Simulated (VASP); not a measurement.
# Ta2N in VASP: notebook

The runs below take Ta2N through single point, with r2SCAN+U, b88 exchange, pbe correlation.

Program: VASP 6.6.1. These are calculated values, not measurements. Logs are shortened: lines on timing, memory, paths and dates and some standing lists are left out, and cuts for length are marked.

## (1) The cell of the first run

It takes space group P-3m1 (No. 164, trigonal). The conventional cell has a = 3.113 Å, b = 3.113 Å, c = 4.870 Å, α = 90.00°, β = 90.00°, γ = 120.00°. Within 3.2 Å of Ta (site symmetry 3m) lie 3 N at 2.18 Å and 12 Ta at 2.99 to 3.11 Å. Within 2.9 Å of N (site symmetry -3m) lie 6 Ta at 2.18 Å.

## (2) Single point, r2SCAN+U

POSCAR

```
Ta2N
1.0
    3.1128615060      0.0000000000      0.0000000000
   -1.5564307530      2.6958171426      0.0000000000
    0.0000000000      0.0000000000      4.8698410000
Ta N
2 1
Direct
    0.3333333333      0.6666666667      0.2547110000
    0.6666666667      0.3333333333      0.7452890000
    0.0000000000      0.0000000000      0.0000000000
```

INCAR.step1

```
PREC = Accurate
ENCUT = 770
ISMEAR = -1
SIGMA = 0.05
LREAL = False
LASPH = True
NELM = 200
LMAXMIX = 4
LDAU = True
LDAUTYPE = 2
LDAUL = 2 -1
LDAUU = 5 0
LDAUJ = 0 0
NBANDS = 22
GGA = PE
ALGO = Normal
EDIFF = 1E-5
LWAVE = True
LCHARG = False
GGA_COMPAT = False
```

INCAR.step2

```
PREC = Accurate
ENCUT = 770
EDIFF = 1E-6
ISMEAR = -1
SIGMA = 0.05
LREAL = False
LASPH = True
NELM = 200
ALGO = Normal
ISIF = 2
LWAVE = False
LCHARG = False
LMAXMIX = 4
LDAU = True
LDAUTYPE = 2
LDAUL = 2 -1
LDAUU = 5 0
LDAUJ = 0 0
LDAUPRINT = 1
METAGGA = R2SCAN
LMIXTAU = True
NBANDS = 22
ISTART = 1
GGA_COMPAT = False
```

KPOINTS

```
Automatic mesh
0
Gamma
  10 10 6
```

Potentials or basis: VASP PAW PBE potentials, release 64 (Ta_sv_GW, N).

Command:

```console
> cat potpaw_PBE.64/Ta_sv_GW/POTCAR potpaw_PBE.64/N/POTCAR > POTCAR
> cp INCAR.step1 INCAR
> mpirun -np 1 vasp_std > vasp.out
> cp INCAR.step2 INCAR
> mpirun -np 1 vasp_std > vasp.out
```

OUTCAR:

```text
PREC = Accurate
   ENCUT = 770
   EDIFF = 1E-6
   ISMEAR = -1
   LREAL = False
   LASPH = True
   NELM = 200
   ISIF = 2
   METAGGA = R2SCAN
   ISTART = 1

 ion  position               nearest neighbor table
   1  0.333  0.667  0.255-   3 2.18   3 2.18   3 2.18   2 2.99   2 2.99   2 2.99   2 3.06   2 3.06
                             2 3.06
   2  0.667  0.333  0.745-   3 2.18   3 2.18   3 2.18   1 2.99   1 2.99   1 2.99   1 3.06   1 3.06
                             1 3.06
   3  0.000  0.000  0.000-   1 2.18   2 2.18   1 2.18   2 2.18   2 2.18   1 2.18

  LATTYP: Found a hexagonal cell.
 ALAT       =     3.1128615060
 C/A-ratio  =     1.5644258476

  Lattice vectors:

 A1 = (   3.1128615060,   0.0000000000,   0.0000000000)
 A2 = (  -1.5564307530,   2.6958171426,   0.0000000000)
 A3 = (   0.0000000000,   0.0000000000,   4.8698410000)

Analysis of symmetry for initial positions (statically):
=====================================================================
 Subroutine PRICEL returns:
 Original cell was already a primitive cell.

 Routine SETGRP: Setting up the symmetry group for a
 hexagonal supercell.

 Subroutine GETGRP returns: Found 12 space group operations
 (whereof 12 operations were pure point group operations)
 out of a pool of 24 trial point group operations.

The static configuration has the point symmetry D_3d.

Analysis of symmetry for dynamics (positions and initial velocities):
=====================================================================
 Subroutine PRICEL returns:
 Original cell was already a primitive cell.

 Routine SETGRP: Setting up the symmetry group for a
 hexagonal supercell.

 Subroutine GETGRP returns: Found 12 space group operations
 (whereof 12 operations were pure point group operations)
 out of a pool of 24 trial point group operations.

The dynamic configuration has the point symmetry D_3d.

 Subroutine INISYM returns: Found 12 space group operations
 (whereof 12 operations are pure point group operations),
 and found     1 'primitive' translations

----------------------------------------------------------------------------------------

                                     Primitive cell

  volume of cell :      40.8663

  direct lattice vectors                    reciprocal lattice vectors
     3.112861506  0.000000000  0.000000000     0.321247829  0.185472520  0.000000000
    -1.556430753  2.695817143  0.000000000     0.000000000  0.370945041  0.000000000
     0.000000000  0.000000000  4.869841000     0.000000000  0.000000000  0.205345513

  length of vectors
     3.112861506  3.112861506  4.869841000     0.370945041  0.370945041  0.205345513

  position of ions in fractional coordinates (direct lattice)
     0.333333333  0.666666667  0.254711000
     0.666666667  0.333333333  0.745289000
     0.000000000  0.000000000  0.000000000

  ion indices of the primitive-cell ions
   primitive index   ion index
                 1           1
                 2           2
                 3           3

----------------------------------------------------------------------------------------

 KPOINTS: Automatic mesh

[... 92 lines left out ...]
 LDA+U is selected, type is set to LDAUTYPE =  2
   angular momentum for each species LDAUL =     2   -1
   U (eV)           for each species LDAUU =   5.0  0.0
   J (eV)           for each species LDAUJ =   0.0  0.0
   METAGGA = R2SCAN    functional components
   LHFCALC =     F    Hartree Fock is set to
   AEXX    =    0.0000 exact exchange contribution
   IVDW    =     0    specifies the selected vdW correction
   LEPSILON=     F    determine dielectric tensor
   LRPA    =     F    only Hartree local field effects (RPA)
 non-spin polarized calculation
  energy-cutoff  :      770.00
  volume of cell :       40.87
 maximum number of plane-waves:      2004
   NGX = 15   NGY = 15   NGZ = 23

atom =   1  type =  1  l = 2

 onsite density matrix

spin component  1

  0.2056  0.0000  0.0000 -0.0068  0.0000
  0.0000  0.2027  0.0000 -0.0000 -0.0068
  0.0000  0.0000  0.2351 -0.0000 -0.0000
 -0.0068 -0.0000 -0.0000  0.2027  0.0000
  0.0000 -0.0068 -0.0000  0.0000  0.2056

spin component  2

  0.2056  0.0000  0.0000 -0.0068  0.0000
  0.0000  0.2027  0.0000 -0.0000 -0.0068
  0.0000  0.0000  0.2351 -0.0000 -0.0000
 -0.0068 -0.0000 -0.0000  0.2027  0.0000
  0.0000 -0.0068 -0.0000  0.0000  0.2056

 occupancies and eigenvectors

  o =  0.1972  v =  0.0000 -0.7764 -0.0000 -0.0000 -0.6302  0.0000  0.0000  0.0000  0.0000  0.0000      0.0000  0.0000  0.0000  0.0000  0.0000  0.0000  0.0000  0.0000  0.0000  0.0000
  o =  0.1972  v =  0.0000  0.0000  0.0000  0.0000  0.0000  0.0000 -0.7764 -0.0000 -0.0000 -0.6302      0.0000  0.0000  0.0000  0.0000  0.0000  0.0000  0.0000  0.0000  0.0000  0.0000
  o =  0.1972  v =  0.0000  0.0000  0.0000  0.0000  0.0000 -0.6302  0.0000  0.0000 -0.7764  0.0000      0.0000  0.0000  0.0000  0.0000  0.0000  0.0000  0.0000  0.0000  0.0000  0.0000
  o =  0.1972  v = -0.6302  0.0000  0.0000 -0.7764  0.0000  0.0000  0.0000  0.0000  0.0000  0.0000      0.0000  0.0000  0.0000  0.0000  0.0000  0.0000  0.0000  0.0000  0.0000  0.0000
  o =  0.2111  v =  0.0000 -0.6302  0.0000  0.0000  0.7764  0.0000  0.0000  0.0000  0.0000  0.0000      0.0000  0.0000  0.0000  0.0000  0.0000  0.0000  0.0000  0.0000  0.0000  0.0000
  o =  0.2111  v =  0.0000  0.0000  0.0000  0.0000  0.0000  0.0000 -0.6302  0.0000  0.0000  0.7764      0.0000  0.0000  0.0000  0.0000  0.0000  0.0000  0.0000  0.0000  0.0000  0.0000
  o =  0.2111  v = -0.7764 -0.0000 -0.0000  0.6302 -0.0000  0.0000  0.0000  0.0000  0.0000  0.0000      0.0000  0.0000  0.0000  0.0000  0.0000  0.0000  0.0000  0.0000  0.0000  0.0000
  o =  0.2111  v =  0.0000  0.0000  0.0000  0.0000  0.0000 -0.7764 -0.0000 -0.0000  0.6302 -0.0000      0.0000  0.0000  0.0000  0.0000  0.0000  0.0000  0.0000  0.0000  0.0000  0.0000
  o =  0.2351  v =  0.0000  0.0000  0.0000  0.0000  0.0000  0.0000  0.0000  1.0000  0.0000 -0.0000      0.0000  0.0000  0.0000  0.0000  0.0000  0.0000  0.0000  0.0000  0.0000  0.0000
  o =  0.2351  v =  0.0000  0.0000  1.0000  0.0000 -0.0000  0.0000  0.0000  0.0000  0.0000  0.0000      0.0000  0.0000  0.0000  0.0000  0.0000  0.0000  0.0000  0.0000  0.0000  0.0000

atom =   2  type =  1  l = 2

 onsite density matrix

spin component  1

  0.2056  0.0000  0.0000 -0.0068  0.0000
  0.0000  0.2027  0.0000 -0.0000 -0.0068
  0.0000  0.0000  0.2351 -0.0000 -0.0000
 -0.0068 -0.0000 -0.0000  0.2027  0.0000
  0.0000 -0.0068 -0.0000  0.0000  0.2056

spin component  2

  0.2056  0.0000  0.0000 -0.0068  0.0000
  0.0000  0.2027  0.0000 -0.0000 -0.0068
  0.0000  0.0000  0.2351 -0.0000 -0.0000
 -0.0068 -0.0000 -0.0000  0.2027  0.0000
  0.0000 -0.0068 -0.0000  0.0000  0.2056

 occupancies and eigenvectors

  o =  0.1972  v =  0.0000  0.7764  0.0000  0.0000  0.6302  0.0000  0.0000  0.0000  0.0000  0.0000      0.0000  0.0000  0.0000  0.0000  0.0000  0.0000  0.0000  0.0000  0.0000  0.0000
  o =  0.1972  v =  0.0000  0.0000  0.0000  0.0000  0.0000  0.0000  0.7764  0.0000  0.0000  0.6302      0.0000  0.0000  0.0000  0.0000  0.0000  0.0000  0.0000  0.0000  0.0000  0.0000
  o =  0.1972  v =  0.0000  0.0000  0.0000  0.0000  0.0000 -0.6302  0.0000  0.0000 -0.7764  0.0000      0.0000  0.0000  0.0000  0.0000  0.0000  0.0000  0.0000  0.0000  0.0000  0.0000
  o =  0.1972  v = -0.6302  0.0000  0.0000 -0.7764  0.0000  0.0000  0.0000  0.0000  0.0000  0.0000      0.0000  0.0000  0.0000  0.0000  0.0000  0.0000  0.0000  0.0000  0.0000  0.0000
  o =  0.2111  v =  0.0000  0.0000  0.0000  0.0000  0.0000  0.0000  0.6302 -0.0000 -0.0000 -0.7764      0.0000  0.0000  0.0000  0.0000  0.0000  0.0000  0.0000  0.0000  0.0000  0.0000
  o =  0.2111  v =  0.0000  0.6302 -0.0000 -0.0000 -0.7764  0.0000  0.0000  0.0000  0.0000  0.0000      0.0000  0.0000  0.0000  0.0000  0.0000  0.0000  0.0000  0.0000  0.0000  0.0000
  o =  0.2111  v = -0.7764  0.0000 -0.0000  0.6302 -0.0000  0.0000  0.0000  0.0000  0.0000  0.0000      0.0000  0.0000  0.0000  0.0000  0.0000  0.0000  0.0000  0.0000  0.0000  0.0000
  o =  0.2111  v =  0.0000  0.0000  0.0000  0.0000  0.0000 -0.7764  0.0000 -0.0000  0.6302 -0.0000      0.0000  0.0000  0.0000  0.0000  0.0000  0.0000  0.0000  0.0000  0.0000  0.0000
  o =  0.2351  v =  0.0000  0.0000  1.0000  0.0000 -0.0000  0.0000  0.0000  0.0000  0.0000  0.0000      0.0000  0.0000  0.0000  0.0000  0.0000  0.0000  0.0000  0.0000  0.0000  0.0000
  o =  0.2351  v =  0.0000  0.0000  0.0000  0.0000  0.0000  0.0000  0.0000  1.0000  0.0000 -0.0000      0.0000  0.0000  0.0000  0.0000  0.0000  0.0000  0.0000  0.0000  0.0000  0.0000

 number of electron      31.0000000 magnetization

 Free energy of the ion-electron system (eV)
  ---------------------------------------------------
  ext. energy  EPLUGINS =         0.00000000
  ---------------------------------------------------
  free energy    TOTEN  =      -105.49372920 eV

  energy without entropy =     -105.48222476  energy(sigma->0) =     -105.48797698

 E-fermi :  12.7639     XC(G=0): -14.2610

 val. band max:       12.7555187630   @ k =   0.2000   0.1000   0.3333
 cond. band min:      12.7740362694   @ k =   0.2000   0.2000   0.1667
 fundamental gap:      0.0185175064
 Fermi energy:        12.7638986885

 k-point     1 :       0.0000    0.0000    0.0000
  band No.  band energies     occupation
      1     -59.2835      2.00000
      2     -59.2034      2.00000
      3     -25.4940      2.00000
      4     -24.7673      2.00000
      5     -24.7673      2.00000
      6     -24.6422      2.00000
[... 589 lines left out ...]
     21      17.3846      0.00000
     22      18.3978      0.00000

 [... further k-points ...]

------------------------ aborting loop because EDIFF is reached ----------------------------------------

  FORCE on cell =-STRESS in cart. coord.  units (eV):
  Direction    XX          YY          ZZ          XY          YZ          ZX
  --------------------------------------------------------------------------------------
  -------------------------------------------------------------------------------------
  Total        1.7123700      1.7123700      3.7214595      0.0000000     -0.0000000      0.0000000
  in kB       67.1341020     67.1341020    145.9012033      0.0000000     -0.0000000      0.0000000
  external PRESSURE =      93.3898024 kB  Pullay stress =       0.0000000 kB

 VOLUME and BASIS-vectors are now :
 -----------------------------------------------------------------------------
  energy-cutoff  :      770.00
  volume of cell :       40.87
      direct lattice vectors                 reciprocal lattice vectors
     3.112861506  0.000000000  0.000000000     0.321247829  0.185472520  0.000000000
    -1.556430753  2.695817143  0.000000000     0.000000000  0.370945041  0.000000000
     0.000000000  0.000000000  4.869841000     0.000000000  0.000000000  0.205345513

 POSITION                                       TOTAL-FORCE (eV/Angst)
 -----------------------------------------------------------------------------------
     -0.00000      1.79721      1.24040        -0.000000      0.000000      0.725859
      1.55643      0.89861      3.62944         0.000000      0.000000     -0.725859
      0.00000      0.00000      0.00000         0.000000      0.000000      0.000000
 -----------------------------------------------------------------------------------
    total drift:                                0.000000     -0.000000     -0.000000

  FREE ENERGIE OF THE ION-ELECTRON SYSTEM (eV)
  ---------------------------------------------------
  free  energy   TOTEN  =      -105.4937291992 eV

  energy  without entropy=     -105.4822247557  energy(sigma->0) =     -105.48797698
```

It took 12 min on 1 thread of Intel Xeon Platinum 8259CL at 2.50GHz (Skylake/Cascade Lake), shared host; peak memory 0.27 GiB.

Results:

```
Free energy            : -105.4937 eV
Pressure               : 9.3 GPa
Largest force          : 0.726 eV/Å
Band gap on the k mesh : zero (an odd number of electrons rules out a gap without spin polarisation)
```

Forces in eV/Å, atoms in the order of the input:
```
Ta   0.000  0.000  0.726
Ta   0.000  0.000 -0.726
N    0.000  0.000  0.000
```

Stress tensor (GPa, compression positive):
```
 6.71  0.00  0.00
 0.00  6.71  0.00
 0.00  0.00 14.59
```

Levels at points of the mesh, in eV from the Fermi level:
```tsv
k point	band 13	band 14	band 15	band 16	band 17	band 18
(0.00, 0.00, 0.00)	-6.25	-0.69	-0.14	-0.09	-0.09	0.51
(0.50, 0.00, 0.00)	-4.86	-3.36	-2.12	1.84	1.88	3.84
(0.00, 0.00, 0.50)	-3.58	-3.30	-1.01	-1.01	1.39	1.60
(0.50, 0.00, 0.50)	-3.74	-2.97	-2.63	-0.59	0.83	3.60
```

Eigenvalues of the final occupation matrices:
```
    site  spin  trace               eigenvalues
site 1 d     1   1.05  0.20 0.20 0.21 0.21 0.24
site 1 d     2   1.05  0.20 0.20 0.21 0.21 0.24
site 2 d     1   1.05  0.20 0.20 0.21 0.21 0.24
site 2 d     2   1.05  0.20 0.20 0.21 0.21 0.24
```

Caveat: the stress differs along the axes, from 7 to 15 GPa; the PAW data sets were made with another functional, which shifts forces and pressure a little; spin-orbit coupling is left out, which moves the levels of the heavy elements; U without spin polarisation on a metal has little footing.

[end of part 1 of 2]

The gap in the log of VASP goes by the Fermi energy; the results here count the filled bands.